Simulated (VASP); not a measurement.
# TaS2 in VASP: single point with PBE+D3(BJ)

Aim: the single point of TaS2 with PBE+D3(BJ).

All numbers are computed with VASP 6.6.1; they aren't measurements. Logs are shortened: lines on timing, memory, paths and dates and some standing lists are left out, and cuts for length are marked.

## (1) The cell of the first run

The cell holds a slab with vacuum, 3 atoms: a = 3.344 Å, b = 3.344 Å, c = 18.585 Å, α = 90.00°, β = 90.00°, γ = 120.00°.

## (2) Single point, PBE+D3(BJ)

Contents of INCAR:

```
  PREC = Accurate
  ENCUT = 400
  EDIFF = 1E-6
  ISMEAR = 0
  SIGMA = 0.1
  LREAL = F
  LASPH = T
  NELM = 120
  ALGO = Normal
  ISIF = 2
  LWAVE = F
  LCHARG = F
  LDIPOL = T
  IDIPOL = 3
  DIPOL = 0.5 0.5 0.298
  GGA = PE
  IVDW = 12
  NBANDS = 18
  GGA_COMPAT = F
  NELMDL = -8
```

Contents of KPOINTS:

```
regular mesh
0
Gamma
  9 9 1
```

Contents of POSCAR:

```
TaS2
1.0
    3.3438573964      0.0000000000      0.0000000000
   -1.6719286982      2.8958654519      0.0000000000
    0.0000000000      0.0000000000     18.5845611639
Ta S
1 2
Direct
    0.0000000000      0.0000000000      0.2982196100
    0.3333333333      0.6666666667      0.3812068039
    0.6666666667      0.3333333333      0.2152324160
```

Potentials or basis: VASP PAW PBE potentials, release 64 (Ta_pv, S).

Command:

```
> cat potpaw_PBE.64/Ta_pv/POTCAR potpaw_PBE.64/S/POTCAR > POTCAR
> mpirun -np 1 vasp_std > vasp.out
```

OUTCAR:

```text
PREC = Accurate
   ENCUT = 400
   EDIFF = 1E-6
   ISMEAR = 0
   LREAL = F
   LASPH = T
   NELM = 120
   ISIF = 2
   GGA = PE
   IVDW = 12
   NELMDL = -8
 IVDW          = 12

 ion  position               nearest neighbor table
   1  0.000  0.000  0.298-   2 2.47   2 2.47   2 2.47   3 2.47   3 2.47   3 2.47
   2  0.333  0.667  0.381-   1 2.47   1 2.47   1 2.47
   3  0.667  0.333  0.215-   1 2.47   1 2.47   1 2.47

  LATTYP: Found a hexagonal cell.
 ALAT       =     3.3438573964
 C/A-ratio  =     5.5578210913

  Lattice vectors:

 A1 = (   3.3438573964,   0.0000000000,   0.0000000000)
 A2 = (  -1.6719286982,   2.8958654519,   0.0000000000)
 A3 = (   0.0000000000,   0.0000000000,  18.5845611639)

Analysis of symmetry for initial positions (statically):
=====================================================================
 Subroutine PRICEL returns:
 Original cell was already a primitive cell.

 Routine SETGRP: Setting up the symmetry group for a
 hexagonal supercell.

 Subroutine GETGRP returns: Found 12 space group operations
 (whereof  6 operations were pure point group operations)
 out of a pool of 24 trial point group operations.

The static configuration has the point symmetry C_3v.
 The point group associated with its full space group is D_3d.

Analysis of symmetry for dynamics (positions and initial velocities):
=====================================================================
 Subroutine PRICEL returns:
 Original cell was already a primitive cell.

 Routine SETGRP: Setting up the symmetry group for a
 hexagonal supercell.

 Subroutine GETGRP returns: Found 12 space group operations
 (whereof  6 operations were pure point group operations)
 out of a pool of 24 trial point group operations.

The dynamic configuration has the point symmetry C_3v.
 The point group associated with its full space group is D_3d.

 Subroutine INISYM returns: Found 12 space group operations
 (whereof  6 operations are pure point group operations),
 and found     1 'primitive' translations

----------------------------------------------------------------------------------------

                                     Primitive cell

  volume of cell :     179.9610

  direct lattice vectors                    reciprocal lattice vectors
     3.343857396  0.000000000  0.000000000     0.299055815  0.172659955  0.000000000
    -1.671928698  2.895865452  0.000000000     0.000000000  0.345319911  0.000000000
     0.000000000  0.000000000 18.584561164     0.000000000  0.000000000  0.053808104

  length of vectors
     3.343857396  3.343857396 18.584561164     0.345319911  0.345319911  0.053808104

  position of ions in fractional coordinates (direct lattice)
     0.000000000  0.000000000  0.298219610
     0.333333333  0.666666667  0.381206804
     0.666666667  0.333333333  0.215232416

  ion indices of the primitive-cell ions
   primitive index   ion index
                 1           1
                 2           2
                 3           3

----------------------------------------------------------------------------------------

 KPOINTS: regular mesh

Automatic generation of k-mesh.
 Grid dimensions read from file:
 generate k-points for:    9    9    1

 Generating k-lattice:

  Cartesian coordinates                     Fractional coordinates (reciprocal lattice)
     0.033228424  0.019184439  0.000000000     0.111111111  0.000000000  0.000000000
     0.000000000  0.038368879  0.000000000     0.000000000  0.111111111  0.000000000
     0.000000000  0.000000000  0.053808104     0.000000000  0.000000000  1.000000000

  Length of vectors
     0.038368879  0.038368879  0.053808104

  Shift w.r.t. Gamma in fractional coordinates (k-lattice)
     0.000000000  0.000000000  0.000000000

 Subroutine IBZKPT returns following result:
 ===========================================

 Found     12 irreducible k-points:

 Following reciprocal coordinates:
            Coordinates               Weight
  0.000000  0.000000  0.000000      1.000000
  0.111111 -0.000000  0.000000      6.000000
  0.222222  0.000000  0.000000      6.000000
  0.333333  0.000000  0.000000      6.000000
  0.444444  0.000000  0.000000      6.000000
  0.111111  0.111111  0.000000      6.000000
  0.222222  0.111111  0.000000     12.000000
  0.333333  0.111111  0.000000     12.000000
  0.444444  0.111111  0.000000      6.000000
  0.222222  0.222222  0.000000      6.000000
  0.333333  0.222222  0.000000     12.000000
  0.333333  0.333333  0.000000      2.000000
   k-points           NKPTS =     12   k-points in BZ     NKDIM =     12   number of bands    NBANDS=     18
   number of dos      NEDOS =    301   number of ions     NIONS =      3
   total plane-waves  NPLWV =  72576
   dimension x,y,z NGX =    24 NGY =   24 NGZ =  126
   dimension x,y,z NGXF=    48 NGYF=   48 NGZF=  252
   ions per type =               1   2
   NGX,Y,Z   is equivalent  to a cutoff of  11.93, 11.93, 11.27 a.u.
   NGXF,Y,Z  is equivalent  to a cutoff of  23.86, 23.86, 22.54 a.u.
 SYSTEM =  unknown system
   PREC   = accura    normal or accurate (medium, high low for compatibility)
   ISTART =      0    job   : 0-new  1-cont  2-samecut
   ICHARG =      2    charge: 1-file 2-atom 10-const
   ISPIN  =      1    spin polarized calculation?
   LNONCOLLINEAR =      F non collinear calculations
   LSORBIT =      F    spin-orbit coupling
   LASPH  =      T    aspherical Exc in radial PAW
   ENCUT  =  400.0 eV  29.40 Ry    5.42 a.u.   5.45  5.45 30.31*2*pi/ulx,y,z
   NELM   =    120;   NELMIN=  2; NELMDL= -8     # of ELM steps
   EDIFF  = 0.1E-05   stopping-criterion for ELM
   LREAL  =      F    real-space projection
   EDIFFG = 0.1E-04   stopping-criterion for IOM
   NSW    =      0    number of steps for IOM
   IBRION =     -1    ionic relax: 0-MD 1-quasi-New 2-CG
   NFREE  =      0    steps in history (QN), initial steepest desc. (CG)
   ISIF   =      2    stress and relaxation
   ISYM   =      2    0-nonsym 1-usesym 2-fastsym
   POTIM  = 0.5000    time-step for ionic-motion
   TEBEG  =    0.0;   TEEND  =   0.0 temperature during run
   PSTRESS=    0.0 pullay stress
   NELECT =      23.0000    total number of electrons
   NUPDOWN=      -1.0000    fix difference up-down
   EMIN   =  10.00;   EMAX   =-10.00  energy-range for DOS
   EFERMI =   0.00;   METHOD = LEGACY
   ISMEAR =     0;   SIGMA  =   0.10  broadening in eV -4-tet -1-fermi 0-gaus
   EFERMI_NEDOS =   21; number of points for ismear=-14 and -15
   IALGO  =     38    algorithm
   IMIX   =      4    mixing-type and parameters
     AMIX     =   0.40;   BMIX     =  1.00
     AMIX_MAG =   1.60;   BMIX_MAG =  1.00
  volume/ion in A,a.u.               =      59.99       404.81
  Fermi-wavevector in a.u.,A,eV,Ry     =   0.824628  1.558321  9.252111  0.680011
  Thomas-Fermi vector in A             =   1.936346
   LORBIT       =      0    0 simple, 1 ext, 2 COOP (PROOUT), +10 PAW based schemes
   GGA     = PE    functional components
   LHFCALC =     F    Hartree Fock is set to
   AEXX    =    0.0000 exact exchange contribution
   IVDW    =    12    specifies the selected vdW correction
   LEPSILON=     F    determine dielectric tensor
   LRPA    =     F    only Hartree local field effects (RPA)
 non-spin polarized calculation
 Gauss-broadening in eV      SIGMA  =   0.10
  energy-cutoff  :      400.00
  volume of cell :      179.96
 maximum number of plane-waves:      3349
 NGX is ok and might be reduce to    24
   NGX = 11   NGY = 11   NGZ = 61

 dipolmoment           0.000000      0.000000      0.000000 electrons x Angstroem

 number of electron      22.9999999 magnetization

 dipolmoment           0.000000      0.000000     -0.000000 electrons x Angstroem

 Free energy of the ion-electron system (eV)
  ---------------------------------------------------
  ext. energy  EPLUGINS =         0.00000000
  ---------------------------------------------------
  free energy    TOTEN  =       -23.14377009 eV

  energy without entropy =      -23.13534527  energy(sigma->0) =      -23.13955768

 E-fermi :  -1.7220     XC(G=0):  -3.9106

 val. band max:       -1.9277576452   @ k =   0.3333   0.1111   0.0000
 cond. band min:      -1.6983871435   @ k =   0.2222   0.1111   0.0000
 fundamental gap:      0.2293705017
 Fermi energy:        -1.7219619164

 k-point     1 :       0.0000    0.0000    0.0000
  band No.  band energies     occupation
      1     -36.9974      2.00000
      2     -36.9688      2.00000
      3     -36.9688      2.00000
      4     -16.3868      2.00000
      5     -14.9207      2.00000
      6      -7.9310      2.00000
[... 10 lines left out ...]
     17       2.7424      0.00000
     18       3.0639      0.00000

 k-point     2 :       0.1111   -0.0000    0.0000
  band No.  band energies     occupation
      1     -37.0034      2.00000
      2     -36.9908      2.00000
      3     -36.9767      2.00000
      4     -16.2025      2.00000
      5     -14.8945      2.00000
      6      -7.7092      2.00000
[... 10 lines left out ...]
     17       3.0903      0.00000
     18       3.3583      0.00000

 k-point     3 :       0.2222    0.0000    0.0000
  band No.  band energies     occupation
      1     -37.0899      2.00000
      2     -36.9968      2.00000
      3     -36.9743      2.00000
      4     -15.7068      2.00000
      5     -14.8198      2.00000
      6      -7.1730      2.00000
[... 10 lines left out ...]
     17       3.8212      0.00000
     18       4.0964      0.00000

 k-point     4 :       0.3333    0.0000    0.0000
  band No.  band energies     occupation
      1     -37.1864      2.00000
      2     -37.0194      2.00000
      3     -36.9554      2.00000
      4     -15.1344      2.00000
      5     -14.6461      2.00000
      6      -7.4286      2.00000
[... 123 lines left out ...]
      4     -14.7648      2.00000
      5     -14.6593      2.00000
      6      -7.1993      2.00000
[... 10 lines left out ...]
     17       5.0167      0.00000
     18       5.3597      0.00000

 k-point    11 :       0.3333    0.2222    0.0000
  band No.  band energies     occupation
      1     -37.2125      2.00000
      2     -37.1056      2.00000
      3     -36.9377      2.00000
      4     -14.6131      2.00000
      5     -14.3522      2.00000
      6      -7.6657      2.00000
[... 10 lines left out ...]
     17       4.8134      0.00000
     18       5.3928      0.00000

 k-point    12 :       0.3333    0.3333    0.0000
  band No.  band energies     occupation
      1     -37.1695      2.00000
      2     -37.1695      2.00000
      3     -36.9344      2.00000
      4     -14.4047      2.00000
      5     -14.4047      2.00000
      6      -7.0912      2.00000
[... 10 lines left out ...]
     17       4.7108      0.00000
     18       6.8192      0.00000

------------------------ aborting loop because EDIFF is reached ----------------------------------------

 vacuum level on the upper side and lower side of the slab       (xc-potential included)        -0.114        -0.115

 Edisp (eV)   -0.85707

 E8    (eV) :    -0.3909

  FORCE on cell =-STRESS in cart. coord.  units (eV):
  Direction    XX          YY          ZZ          XY          YZ          ZX
  --------------------------------------------------------------------------------------
  -------------------------------------------------------------------------------------
  Total       0.00403     0.00403     0.00545     0.00000     0.00000     0.00000
  in kB       0.03589     0.03589     0.04853     0.00000     0.00000     0.00000
  external pressure =        0.04 kB  Pullay stress =        0.00 kB

 VOLUME and BASIS-vectors are now :
 -----------------------------------------------------------------------------
  energy-cutoff  :      400.00
  volume of cell :      179.96
      direct lattice vectors                 reciprocal lattice vectors
     3.343857396  0.000000000  0.000000000     0.299055815  0.172659955  0.000000000
    -1.671928698  2.895865452  0.000000000     0.000000000  0.345319911  0.000000000
     0.000000000  0.000000000 18.584561164     0.000000000  0.000000000  0.053808104

 POSITION                                       TOTAL-FORCE (eV/Angst)
 -----------------------------------------------------------------------------------
      0.00000      0.00000      5.54228        -0.000000      0.000000      0.000000
     -0.00000      1.93058      7.08456        -0.000000      0.000000      0.012573
      1.67193      0.96529      4.00000         0.000000     -0.000000     -0.012573
 -----------------------------------------------------------------------------------
    total drift:                                0.000000     -0.000000      0.000027

  FREE ENERGIE OF THE ION-ELECTRON SYSTEM (eV)
  ---------------------------------------------------
  free  energy   TOTEN  =       -24.0008397987 eV

  energy  without entropy=      -23.9924149815  energy(sigma->0) =      -23.99662739

 vacuum level on the upper side and lower side of the slab         3.319         3.319
```

Run time: 56 s. Hardware: 1 thread of Intel Xeon 8259CL, shared host; peak memory 0.26 GiB.

Results:

* Free energy: -24.0008 eV
* Largest force: 0.013 eV/Å
* Band gap on the k mesh: zero (an odd number of electrons rules out a gap without spin polarisation)
* Dispersion energy per atom: -0.286 eV

Forces on the atoms (eV/Å):
```
Ta   0.000  0.000  0.000
S    0.000  0.000  0.013
S    0.000  0.000 -0.013
```

Levels at points of the mesh, in eV from the Fermi level:
```csv
k point,band 9,band 10,band 11,band 12,band 13,band 14
"(0.00, 0.00, 0.00)",-2.59,-0.61,-0.61,0.22,0.22,0.40
```

Caveat: spin-orbit coupling is left out, which moves the levels of the heavy elements; an odd number of electrons without spin polarisation forces a metal; a magnetic or distorted state may lie lower.

The gap in the log of VASP goes by the Fermi energy; the results here count the filled bands.